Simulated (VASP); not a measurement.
# Co (P6_3/mmc) in VASP: notebook

The runs below take Co through single point, with LDA.

Program: VASP 6.6.1. These are calculated values, not measurements. Logs are shortened: lines on timing, memory, paths and dates and some standing lists are left out, and cuts for length are marked.

### Step 1. The cell of the first run

It takes space group P6_3/mmc (No. 194, hexagonal). The conventional cell has a = 2.400 Å, b = 2.400 Å, c = 3.866 Å, α = 90.00°, β = 90.00°, γ = 120.00°. Co (site symmetry -6m2) has 12 Co at 2.38 to 2.40 Å within 3.1 Å.

### Step 2. Single point, LDA

The input, INCAR:

```
SYSTEM = Co
PREC = Accurate
ENCUT = 600
EDIFF = 1E-6
ISMEAR = 0
SIGMA = 0.3
LREAL = .FALSE.
LASPH = .TRUE.
NELM = 120
ALGO = Normal
ISIF = 2
LWAVE = .FALSE.
LCHARG = .FALSE.
GGA = CA
NBANDS = 16
GGA_COMPAT = .FALSE.
```

The input, KPOINTS:

```
regular mesh
0
G
  15 15 8
  0 0 0
```

The input, POSCAR:

```
Co
1.0
    2.3995686430      0.0000000000      0.0000000000
   -1.1997843215      2.0780874030      0.0000000000
    0.0000000000      0.0000000000      3.8656883379
Co
2
Direct
    0.3333333333      0.6666666667      0.2500000000
    0.6666666667      0.3333333333      0.7500000000
```

Potentials or basis: VASP PAW LDA potentials, release 64 (Co).

Started as:

```bash
cat potpaw_LDA.64/Co/POTCAR > POTCAR
mpirun -np 1 vasp_std > vasp.out
```

OUTCAR:

```text
SYSTEM = Co
   PREC = Accurate
   ENCUT = 600
   EDIFF = 1E-6
   ISMEAR = 0
   LREAL = .FALSE.
   LASPH = .TRUE.
   NELM = 120
   ISIF = 2
   GGA = CA

 ion  position               nearest neighbor table
   1  0.333  0.667  0.250-   2 2.38   2 2.38   2 2.38   2 2.38   2 2.38   2 2.38
   2  0.667  0.333  0.750-   1 2.38   1 2.38   1 2.38   1 2.38   1 2.38   1 2.38

  LATTYP: Found a hexagonal cell.
 ALAT       =     2.3995686430
 C/A-ratio  =     1.6109930213

  Lattice vectors:

 A1 = (   2.3995686430,   0.0000000000,   0.0000000000)
 A2 = (  -1.1997843215,   2.0780874030,   0.0000000000)
 A3 = (   0.0000000000,   0.0000000000,   3.8656883379)

Analysis of symmetry for initial positions (statically):
=====================================================================
 Subroutine PRICEL returns:
 Original cell was already a primitive cell.

 Routine SETGRP: Setting up the symmetry group for a
 hexagonal supercell.

 Subroutine GETGRP returns: Found 24 space group operations
 (whereof 12 operations were pure point group operations)
 out of a pool of 24 trial point group operations.

The static configuration has the point symmetry D_3d.
 The point group associated with its full space group is D_6h.

Analysis of symmetry for dynamics (positions and initial velocities):
=====================================================================
 Subroutine PRICEL returns:
 Original cell was already a primitive cell.

 Routine SETGRP: Setting up the symmetry group for a
 hexagonal supercell.

 Subroutine GETGRP returns: Found 24 space group operations
 (whereof 12 operations were pure point group operations)
 out of a pool of 24 trial point group operations.

The dynamic configuration has the point symmetry D_3d.
 The point group associated with its full space group is D_6h.

 Subroutine INISYM returns: Found 24 space group operations
 (whereof 12 operations are pure point group operations),
 and found     1 'primitive' translations

----------------------------------------------------------------------------------------

                                     Primitive cell

  volume of cell :      19.2763

  direct lattice vectors                    reciprocal lattice vectors
     2.399568643  0.000000000  0.000000000     0.416741568  0.240605857  0.000000000
    -1.199784321  2.078087403  0.000000000     0.000000000  0.481211713  0.000000000
     0.000000000  0.000000000  3.865688338     0.000000000  0.000000000  0.258686141

  length of vectors
     2.399568643  2.399568643  3.865688338     0.481211714  0.481211713  0.258686141

  position of ions in fractional coordinates (direct lattice)
     0.333333333  0.666666667  0.250000000
     0.666666667  0.333333333  0.750000000

  ion indices of the primitive-cell ions
   primitive index   ion index
                 1           1
                 2           2

----------------------------------------------------------------------------------------

 KPOINTS: regular mesh

Automatic generation of k-mesh.
 Grid dimensions read from file:
 generate k-points for:   15   15    8

 Generating k-lattice:

  Cartesian coordinates                     Fractional coordinates (reciprocal lattice)
     0.027782771  0.016040390  0.000000000     0.066666667  0.000000000  0.000000000
     0.000000000  0.032080781  0.000000000     0.000000000  0.066666667  0.000000000
     0.000000000  0.000000000  0.032335768     0.000000000  0.000000000  0.125000000

  Length of vectors
     0.032080781  0.032080781  0.032335768

  Shift w.r.t. Gamma in fractional coordinates (k-lattice)
     0.000000000  0.000000000  0.000000000

 Subroutine IBZKPT returns following result:
 ===========================================

 Found    135 irreducible k-points:

 Following reciprocal coordinates:
            Coordinates               Weight
  0.000000  0.000000  0.000000      1.000000
  0.066667  0.000000  0.000000      6.000000
  0.133333  0.000000  0.000000      6.000000
  0.200000  0.000000  0.000000      6.000000
  0.266667  0.000000  0.000000      6.000000
  0.333333  0.000000  0.000000      6.000000
[... 16 lines left out ...]
  0.333333  0.200000  0.000000     12.000000
  0.400000  0.200000  0.000000      6.000000
 [... further k-points ...]
   k-points           NKPTS =    135   k-points in BZ     NKDIM =    135   number of bands    NBANDS=     16
   number of dos      NEDOS =    301   number of ions     NIONS =      2
   total plane-waves  NPLWV =  12800
   dimension x,y,z NGX =    20 NGY =   20 NGZ =   32
   dimension x,y,z NGXF=    40 NGYF=   40 NGZF=   64
   ions per type =               2
   NGX,Y,Z   is equivalent  to a cutoff of  13.86, 13.86, 13.76 a.u.
   NGXF,Y,Z  is equivalent  to a cutoff of  27.71, 27.71, 27.52 a.u.
 SYSTEM =  Co
   PREC   = accura    normal or accurate (medium, high low for compatibility)
   ISTART =      0    job   : 0-new  1-cont  2-samecut
   ICHARG =      2    charge: 1-file 2-atom 10-const
   ISPIN  =      1    spin polarized calculation?
   LNONCOLLINEAR =      F non collinear calculations
   LSORBIT =      F    spin-orbit coupling
   LASPH  =      T    aspherical Exc in radial PAW
   ENCUT  =  600.0 eV  44.10 Ry    6.64 a.u.   4.79  4.79  7.72*2*pi/ulx,y,z
   NELM   =    120;   NELMIN=  2; NELMDL= -5     # of ELM steps
   EDIFF  = 0.1E-05   stopping-criterion for ELM
   LREAL  =      F    real-space projection
   EDIFFG = 0.1E-04   stopping-criterion for IOM
   NSW    =      0    number of steps for IOM
   IBRION =     -1    ionic relax: 0-MD 1-quasi-New 2-CG
   NFREE  =      0    steps in history (QN), initial steepest desc. (CG)
   ISIF   =      2    stress and relaxation
   ISYM   =      2    0-nonsym 1-usesym 2-fastsym
   POTIM  = 0.5000    time-step for ionic-motion
   TEBEG  =    0.0;   TEEND  =   0.0 temperature during run
   PSTRESS=    0.0 pullay stress
   NELECT =      18.0000    total number of electrons
   NUPDOWN=      -1.0000    fix difference up-down
   EMIN   =  10.00;   EMAX   =-10.00  energy-range for DOS
   EFERMI =   0.00;   METHOD = LEGACY
   ISMEAR =     0;   SIGMA  =   0.30  broadening in eV -4-tet -1-fermi 0-gaus
   EFERMI_NEDOS =   21; number of points for ismear=-14 and -15
   IALGO  =     38    algorithm
   IMIX   =      4    mixing-type and parameters
     AMIX     =   0.40;   BMIX     =  1.00
     AMIX_MAG =   1.60;   BMIX_MAG =  1.00
  volume/ion in A,a.u.               =       9.64        65.04
  Fermi-wavevector in a.u.,A,eV,Ry     =   1.600139  3.023824 34.836969  2.560445
  Thomas-Fermi vector in A             =   2.697322
   LORBIT       =      0    0 simple, 1 ext, 2 COOP (PROOUT), +10 PAW based schemes
   GGA     = CA    functional components
   LHFCALC =     F    Hartree Fock is set to
   AEXX    =    0.0000 exact exchange contribution
   IVDW    =     0    specifies the selected vdW correction
   LEPSILON=     F    determine dielectric tensor
   LRPA    =     F    only Hartree local field effects (RPA)
 non-spin polarized calculation
 Gauss-broadening in eV      SIGMA  =   0.30
  energy-cutoff  :      600.00
  volume of cell :       19.28
 maximum number of plane-waves:       657
 NGX is ok and might be reduce to    20

 number of electron      18.0000002 magnetization

 Free energy of the ion-electron system (eV)
  ---------------------------------------------------
  ext. energy  EPLUGINS =         0.00000000
  ---------------------------------------------------
  free energy    TOTEN  =       -16.19127063 eV

  energy without entropy =      -15.97040208  energy(sigma->0) =      -16.08083635

 E-fermi :  11.7595     XC(G=0): -14.4627

 val. band max:       11.7504607827   @ k =   0.3333   0.0667   0.3750
 cond. band min:      11.7601938121   @ k =   0.4000   0.2000   0.0000
 fundamental gap:      0.0097330293
 Fermi energy:        11.7595329575

 k-point     1 :       0.0000    0.0000    0.0000
  band No.  band energies     occupation
      1       2.1787      2.00000
      2       6.4194      2.00000
      3       9.6337      2.00000
      4       9.6575      2.00000
      5       9.6575      2.00000
      6      10.0693      2.00000
[... 8 lines left out ...]
     15      38.1658      0.00000
     16      38.5258      0.00000

 k-point     2 :       0.0667    0.0000    0.0000
  band No.  band energies     occupation
      1       2.3496      2.00000
      2       6.5309      2.00000
      3       9.4159      2.00000
      4       9.7480      2.00000
      5       9.8435      2.00000
      6      10.0227      2.00000
[... 8 lines left out ...]
     15      36.1430      0.00000
     16      36.7331      0.00000

 k-point     3 :       0.1333    0.0000    0.0000
  band No.  band energies     occupation
      1       2.8504      2.00000
      2       6.8315      2.00000
      3       9.1319      2.00000
      4       9.6361      2.00000
      5       9.8568      2.00000
      6      10.0100      2.00000
[... 8 lines left out ...]
     15      34.5975      0.00000
     16      35.1142      0.00000

 k-point     4 :       0.2000    0.0000    0.0000
  band No.  band energies     occupation
      1       3.6397      2.00000
      2       7.1999      2.00000
      3       8.8506      2.00000
      4       8.8563      2.00000
      5       9.7036      2.00000
      6      10.0667      2.00000
[... 8 lines left out ...]
     15      32.6309      0.00000
     16      34.4223      0.00000
[... 324 lines left out ...]
 k-point    22 :       0.2667    0.2000    0.0000
  band No.  band energies     occupation
      1       6.8699      2.00000
      2       7.5598      2.00000
      3       7.7351      2.00000
      4       8.1596      2.00000
      5       9.2228      2.00000
      6       9.8395      2.00000
[... 8 lines left out ...]
     15      23.8065      0.00000
     16      29.7771      0.00000

 k-point    23 :       0.3333    0.2000    0.0000
  band No.  band energies     occupation
      1       7.3554      2.00000
      2       7.4191      2.00000
      3       7.5586      2.00000
      4       8.4294      2.00000
      5       9.2172      2.00000
      6       9.6296      2.00000
[... 8 lines left out ...]
     15      23.9719      0.00000
     16      27.7397      0.00000

 k-point    24 :       0.4000    0.2000    0.0000
  band No.  band energies     occupation
      1       7.3720      2.00000
      2       7.4777      2.00000
      3       7.4890      2.00000
      4       8.5873      2.00000
      5       9.2489      2.00000
      6       9.5215      2.00000
[... 8 lines left out ...]
     15      24.4330      0.00000
     16      26.5003      0.00000

 [... further k-points ...]
[... 5 lines left out ...]
  --------------------------------------------------------------------------------------
  -------------------------------------------------------------------------------------
  Total       -0.0684274     -0.0684274     -0.1036752      0.0000000      0.0000000     -0.0000000
  in kB       -5.6874369     -5.6874369     -8.6171092      0.0000000      0.0000000     -0.0000000
  external PRESSURE =      -6.6639944 kB  Pullay stress =       0.0000000 kB

 VOLUME and BASIS-vectors are now :
 -----------------------------------------------------------------------------
  energy-cutoff  :      600.00
  volume of cell :       19.28
      direct lattice vectors                 reciprocal lattice vectors
     2.399568643  0.000000000  0.000000000     0.416741568  0.240605857  0.000000000
    -1.199784321  2.078087403  0.000000000     0.000000000  0.481211713  0.000000000
     0.000000000  0.000000000  3.865688338     0.000000000  0.000000000  0.258686141

 POSITION                                       TOTAL-FORCE (eV/Angst)
 -----------------------------------------------------------------------------------
     -0.00000      1.38539      0.96642        -0.000000      0.000000      0.000000
      1.19978      0.69270      2.89927         0.000000     -0.000000      0.000000
 -----------------------------------------------------------------------------------
    total drift:                                0.000000     -0.000000     -0.000000

  FREE ENERGIE OF THE ION-ELECTRON SYSTEM (eV)
  ---------------------------------------------------
  free  energy   TOTEN  =       -16.1912706345 eV

  energy  without entropy=      -15.9704020750  energy(sigma->0) =      -16.08083635
```

Run time: 32 s. Hardware: 1 thread of Intel Xeon (Emerald Rapids), shared host; peak memory 0.16 GiB.

What came out:

```yaml
Free_energy: -16.1913 eV
Pressure: -0.7 GPa
Band_gap_on_the_k_mesh: zero (bands 9 and 10 overlap by 1.74 eV)
```

Stress tensor (GPa, compression positive):
```
-0.57  0.00  0.00
 0.00 -0.57  0.00
 0.00  0.00 -0.86
```

Caveat: so wide a smearing shifts energies and pressures; the run has no spin polarisation. Spin polarisation is off, so any magnetic state and its effect on volume and gap are missing.

(Continued in part 2 of 2.)
